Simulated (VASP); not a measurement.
# AcSb (F-43m) in VASP: notebook, part 2 of 2

VASP 6.6.1. The steps go on from the part before.

### Step 3. Single point, PBEsol (52.19 Å³/atom)

This run uses another cell than the first one, of 52.19 Å³/atom.

INCAR

```
PREC     = Accurate       # precision mode
ENCUT    = 500            # plane-wave cutoff, eV
EDIFF    = 1E-6           # SCF threshold, eV
ISMEAR   = 0              # smearing method
SIGMA    = 0.05           # smearing width, eV
LREAL    = F              # projectors in reciprocal space
LASPH    = T              # aspherical terms in the spheres
NELM     = 200            # most SCF steps
ALGO     = Normal         # electronic algorithm
ISIF     = 2              # what is computed and relaxed
LWAVE    = F              # write WAVECAR
LCHARG   = F              # write CHGCAR
GGA      = PS             # functional
NBANDS   = 15             # bands
GGA_COMPAT= F            
LMAXMIX  = 6              # l up to which the mixer works
```

KPOINTS

```
regular mesh
0
Gamma
  6 6 6
```

POSCAR

```
AcSb
1.0
    0.0000000000      3.7369965177      3.7369965177
    3.7369965177      0.0000000000      3.7369965177
    3.7369965177      3.7369965177      0.0000000000
Ac Sb
1 1
Direct
    0.0000000000      0.0000000000      0.0000000000
    0.2500000000      0.2500000000      0.2500000000
```

Potentials or basis: VASP PAW PBE potentials, release 64 (Ac, Sb).

On the command line:

```
$ cat potpaw_PBE.64/Ac/POTCAR potpaw_PBE.64/Sb/POTCAR > POTCAR
$ mpirun -np 1 vasp_std > vasp.out
```

OUTCAR:

```text
PREC = Accurate
   ENCUT = 500
   EDIFF = 1E-6
   ISMEAR = 0
   LREAL = F
   LASPH = T
   NELM = 200
   ISIF = 2
   GGA = PS

 ion  position               nearest neighbor table
   1  0.000  0.000  0.000-   2 3.24   2 3.24   2 3.24   2 3.24
   2  0.250  0.250  0.250-   1 3.24   1 3.24   1 3.24   1 3.24

  LATTYP: Found a face centered cubic cell.
 ALAT       =     7.4739930354

  Lattice vectors:

 A1 = (   0.0000000000,   3.7369965177,   3.7369965177)
 A2 = (   3.7369965177,   0.0000000000,   3.7369965177)
 A3 = (   3.7369965177,   3.7369965177,   0.0000000000)

Analysis of symmetry for initial positions (statically):
=====================================================================
 Subroutine PRICEL returns:
 Original cell was already a primitive cell.

 Routine SETGRP: Setting up the symmetry group for a
 face centered cubic supercell.

 Subroutine GETGRP returns: Found 24 space group operations
 (whereof 24 operations were pure point group operations)
 out of a pool of 48 trial point group operations.

The static configuration has the point symmetry T_d .

Analysis of symmetry for dynamics (positions and initial velocities):
=====================================================================
 Subroutine PRICEL returns:
 Original cell was already a primitive cell.

 Routine SETGRP: Setting up the symmetry group for a
 face centered cubic supercell.

 Subroutine GETGRP returns: Found 24 space group operations
 (whereof 24 operations were pure point group operations)
 out of a pool of 48 trial point group operations.

The dynamic configuration has the point symmetry T_d .

 Subroutine INISYM returns: Found 24 space group operations
 (whereof 24 operations are pure point group operations),
 and found     1 'primitive' translations

----------------------------------------------------------------------------------------

                                     Primitive cell

  volume of cell :     104.3754

  direct lattice vectors                    reciprocal lattice vectors
     0.000000000  3.736996518  3.736996518    -0.133797288  0.133797288  0.133797288
     3.736996518  0.000000000  3.736996518     0.133797288 -0.133797288  0.133797288
     3.736996518  3.736996518  0.000000000     0.133797288  0.133797288 -0.133797288

  length of vectors
     5.284911158  5.284911158  5.284911158     0.231743701  0.231743701  0.231743701

  position of ions in fractional coordinates (direct lattice)
     0.000000000  0.000000000  0.000000000
     0.250000000  0.250000000  0.250000000

  ion indices of the primitive-cell ions
   primitive index   ion index
                 1           1
                 2           2

----------------------------------------------------------------------------------------

 KPOINTS: regular mesh

Automatic generation of k-mesh.
 Grid dimensions read from file:
 generate k-points for:    6    6    6

 Generating k-lattice:

  Cartesian coordinates                     Fractional coordinates (reciprocal lattice)
    -0.022299548  0.022299548  0.022299548     0.166666667  0.000000000  0.000000000
     0.022299548 -0.022299548  0.022299548     0.000000000  0.166666667  0.000000000
     0.022299548  0.022299548 -0.022299548     0.000000000  0.000000000  0.166666667

  Length of vectors
     0.038623950  0.038623950  0.038623950

  Shift w.r.t. Gamma in fractional coordinates (k-lattice)
     0.000000000  0.000000000  0.000000000

 Subroutine IBZKPT returns following result:
 ===========================================

 Found     16 irreducible k-points:

 Following reciprocal coordinates:
            Coordinates               Weight
  0.000000  0.000000  0.000000      1.000000
  0.166667  0.000000  0.000000      8.000000
  0.333333  0.000000  0.000000      8.000000
  0.500000  0.000000  0.000000      4.000000
  0.166667  0.166667  0.000000      6.000000
  0.333333  0.166667  0.000000     24.000000
[... 8 lines left out ...]
 -0.333333  0.333333  0.166667     24.000000
 -0.333333  0.500000  0.166667     12.000000
   k-points           NKPTS =     16   k-points in BZ     NKDIM =     16   number of bands    NBANDS=     15
   number of dos      NEDOS =    301   number of ions     NIONS =      2
   total plane-waves  NPLWV =  64000
   dimension x,y,z NGX =    40 NGY =   40 NGZ =   40
   dimension x,y,z NGXF=    80 NGYF=   80 NGZF=   80
   ions per type =               1   1
   NGX,Y,Z   is equivalent  to a cutoff of  12.58, 12.58, 12.58 a.u.
   NGXF,Y,Z  is equivalent  to a cutoff of  25.17, 25.17, 25.17 a.u.
 SYSTEM =  unknown system
   PREC   = accura    normal or accurate (medium, high low for compatibility)
   ISTART =      0    job   : 0-new  1-cont  2-samecut
   ICHARG =      2    charge: 1-file 2-atom 10-const
   ISPIN  =      1    spin polarized calculation?
   LNONCOLLINEAR =      F non collinear calculations
   LSORBIT =      F    spin-orbit coupling
   LASPH  =      T    aspherical Exc in radial PAW
   ENCUT  =  500.0 eV  36.75 Ry    6.06 a.u.   9.64  9.64  9.64*2*pi/ulx,y,z
   NELM   =    200;   NELMIN=  2; NELMDL= -5     # of ELM steps
   EDIFF  = 0.1E-05   stopping-criterion for ELM
   LREAL  =      F    real-space projection
   EDIFFG = 0.1E-04   stopping-criterion for IOM
   NSW    =      0    number of steps for IOM
   IBRION =     -1    ionic relax: 0-MD 1-quasi-New 2-CG
   NFREE  =      0    steps in history (QN), initial steepest desc. (CG)
   ISIF   =      2    stress and relaxation
   ISYM   =      2    0-nonsym 1-usesym 2-fastsym
   POTIM  = 0.5000    time-step for ionic-motion
   TEBEG  =    0.0;   TEEND  =   0.0 temperature during run
   PSTRESS=    0.0 pullay stress
   NELECT =      16.0000    total number of electrons
   NUPDOWN=      -1.0000    fix difference up-down
   EMIN   =  10.00;   EMAX   =-10.00  energy-range for DOS
[... 5 lines left out ...]
     AMIX     =   0.40;   BMIX     =  1.00
     AMIX_MAG =   1.60;   BMIX_MAG =  1.00
  volume/ion in A,a.u.               =      52.19       352.18
  Fermi-wavevector in a.u.,A,eV,Ry     =   0.876157  1.655697 10.444537  0.767652
  Thomas-Fermi vector in A             =   1.995928
   LORBIT       =      0    0 simple, 1 ext, 2 COOP (PROOUT), +10 PAW based schemes
   GGA     = PS    functional components
   LHFCALC =     F    Hartree Fock is set to
   AEXX    =    0.0000 exact exchange contribution
   IVDW    =     0    specifies the selected vdW correction
   LEPSILON=     F    determine dielectric tensor
   LRPA    =     F    only Hartree local field effects (RPA)
 non-spin polarized calculation
 Gauss-broadening in eV      SIGMA  =   0.05
  energy-cutoff  :      500.00
  volume of cell :      104.38
 maximum number of plane-waves:      2685
 NGX is ok and might be reduce to    40
   NGX = 19   NGY = 19   NGZ = 19

 number of electron      16.0000000 magnetization

 Free energy of the ion-electron system (eV)
  ---------------------------------------------------
  ext. energy  EPLUGINS =         0.00000000
  ---------------------------------------------------
  free energy    TOTEN  =       -10.27453344 eV

  energy without entropy =      -10.27453344  energy(sigma->0) =      -10.27453344

 E-fermi :   2.9782     XC(G=0):  -7.8669

 val. band max:        2.7360126101   @ k =  -0.3333   0.5000   0.1667
 cond. band min:       4.0163629175   @ k =  -0.3333   0.5000   0.1667
 fundamental gap:      1.2803503074
 Fermi energy:         2.9781891838

 k-point     1 :       0.0000    0.0000    0.0000
  band No.  band energies     occupation
      1     -32.3511      2.00000
      2     -12.0308      2.00000
      3     -12.0308      2.00000
      4     -12.0308      2.00000
      5      -5.2145      2.00000
      6       1.7778      2.00000
      7       1.7778      2.00000
      8       1.7778      2.00000
      9       4.0724      0.00000
     10       5.4463      0.00000
     11       5.4463      0.00000
     12       7.1335      0.00000
     13       7.1335      0.00000
     14       7.1335      0.00000
     15       8.3919      0.00000
[... 253 lines left out ...]
 k-point    16 :      -0.3333    0.5000    0.1667
  band No.  band energies     occupation
      1     -32.3479      2.00000
      2     -12.1954      2.00000
      3     -12.0961      2.00000
      4     -12.0814      2.00000
      5      -4.4902      2.00000
      6       1.1472      2.00000
      7       2.0915      2.00000
      8       2.7360      2.00000
      9       4.0164      0.00000
     10       5.2933      0.00000
     11       6.0544      0.00000
     12       6.4614      0.00000
     13       7.4133      0.00000
     14       7.7801      0.00000
     15       7.8906      0.00000

------------------------ aborting loop because EDIFF is reached ----------------------------------------

  FORCE on cell =-STRESS in cart. coord.  units (eV):
  Direction    XX          YY          ZZ          XY          YZ          ZX
  --------------------------------------------------------------------------------------
  -------------------------------------------------------------------------------------
  Total       -0.3665946     -0.3665946     -0.3665946      0.0000000      0.0000000      0.0000000
  in kB       -5.6272803     -5.6272803     -5.6272803      0.0000000      0.0000000      0.0000000
  external PRESSURE =      -5.6272803 kB  Pullay stress =       0.0000000 kB

 VOLUME and BASIS-vectors are now :
 -----------------------------------------------------------------------------
  energy-cutoff  :      500.00
  volume of cell :      104.38
      direct lattice vectors                 reciprocal lattice vectors
     0.000000000  3.736996518  3.736996518    -0.133797288  0.133797288  0.133797288
     3.736996518  0.000000000  3.736996518     0.133797288 -0.133797288  0.133797288
     3.736996518  3.736996518  0.000000000     0.133797288  0.133797288 -0.133797288

 POSITION                                       TOTAL-FORCE (eV/Angst)
 -----------------------------------------------------------------------------------
      0.00000      0.00000      0.00000         0.000000      0.000000      0.000000
      1.86850      1.86850      1.86850        -0.000000     -0.000000     -0.000000
 -----------------------------------------------------------------------------------
    total drift:                               -0.000000     -0.000000     -0.000000

  FREE ENERGIE OF THE ION-ELECTRON SYSTEM (eV)
  ---------------------------------------------------
  free  energy   TOTEN  =       -10.2745334435 eV

  energy  without entropy=      -10.2745334435  energy(sigma->0) =      -10.27453344
```

Run time: 30 s. Hardware: 1 thread of Intel Xeon Platinum 8259CL at 2.50GHz (Skylake/Cascade Lake), shared host; peak memory 0.25 GiB.

What came out:

```yaml
Free_energy: -10.2745 eV
Pressure: -0.6 GPa
Band_gap_on_the_k_mesh: 1.28 eV
```

Levels at points of the mesh, in eV from the valence-band top:
```csv
k point,band 6,band 7,band 8,band 9,band 10,band 11
"(0.00, 0.00, 0.00)",-0.96,-0.96,-0.96,1.34,2.71,2.71
"(0.50, 0.00, 0.00)",-1.39,-0.64,-0.64,2.61,3.02,3.02
"(0.50, 0.50, 0.00)",-1.92,-0.02,-0.02,1.32,2.45,3.64
```

Caveat: the PAW data sets were made with another functional, which shifts forces and pressure a little; spin-orbit coupling is left out, which moves the levels of the heavy elements.

### Step 4. Single point, PBEsol (53.21 Å³/atom)

This run uses another cell than the first one, of 53.21 Å³/atom.

INCAR

```
SYSTEM = AcSb
  ALGO = Normal
  EDIFF = 1E-6
  ENCUT = 500
  GGA = PS
  GGA_COMPAT = .False.
  ISIF = 2
  ISMEAR = 0
  LASPH = .True.
  LCHARG = .True.
  LELF = .True.
  LMAXMIX = 6
  LREAL = .False.
  LVHAR = .True.
  LWAVE = .False.
  NBANDS = 15
  NELM = 200
  PREC = Accurate
  SIGMA = 0.05
```

KPOINTS

```
k-points
0
Gamma
  6 6 6
  0 0 0
```

POSCAR

```
AcSb
1.0
    0.0000000000      3.7612634088      3.7612634088
    3.7612634088      0.0000000000      3.7612634088
    3.7612634088      3.7612634088      0.0000000000
Ac Sb
1 1
Direct
    0.0000000000      0.0000000000      0.0000000000
    0.2500000000      0.2500000000      0.2500000000
```

On the command line:

```
$ cat potpaw_PBE.64/Ac/POTCAR potpaw_PBE.64/Sb/POTCAR > POTCAR
$ mpirun -np 1 vasp_std > vasp.out
```

Run time: 31 s. Hardware: 1 thread of Intel Xeon Platinum 8259CL at 2.50GHz (Skylake/Cascade Lake), shared host; peak memory 0.26 GiB.

It converged, with:

| Item | Value |
| --- | --- |
| Free energy | -10.2636 eV |
| Pressure | -1.1 GPa |
| Band gap on the k mesh | 1.30 eV |

Levels at points of the mesh, in eV from the valence-band top:
```csv
k point,band 6,band 7,band 8,band 9,band 10,band 11
"(0.00, 0.00, 0.00)",-0.92,-0.92,-0.92,1.32,2.70,2.70
"(0.50, 0.00, 0.00)",-1.36,-0.61,-0.61,2.60,3.00,3.00
"(0.50, 0.50, 0.00)",-1.87,-0.02,-0.02,1.34,2.43,3.60
```

Caveat: the PAW data sets were made with another functional, which shifts forces and pressure a little; spin-orbit coupling is left out, which moves the levels of the heavy elements.

### Step 5. The runs side by side

```csv
level,cell,smearing,gap on the mesh (eV),pressure (GPa)
PBEsol+D4,"a = 5.250 Å, angles 60.0°, 2 atoms",tetrahedron,1.26,-2.6
PBEsol,"a = 5.285 Å, angles 60.0°, 2 atoms",gaussian 0.05 eV,1.28,-0.6
PBEsol,"a = 5.319 Å, angles 60.0°, 2 atoms",gaussian 0.05 eV,1.30,-1.1
```

Alike in all rows: task single point; potentials or basis VASP PAW PBE potentials, release 64 (Ac, Sb); no spin polarisation; k mesh 6 × 6 × 6; cutoff (eV) 500.

Caveats: the PAW data sets were made with another functional, which shifts forces and pressure a little; spin-orbit coupling is left out, which moves the levels of the heavy elements.

Absolute energies hang on the potentials; compare differences alone.
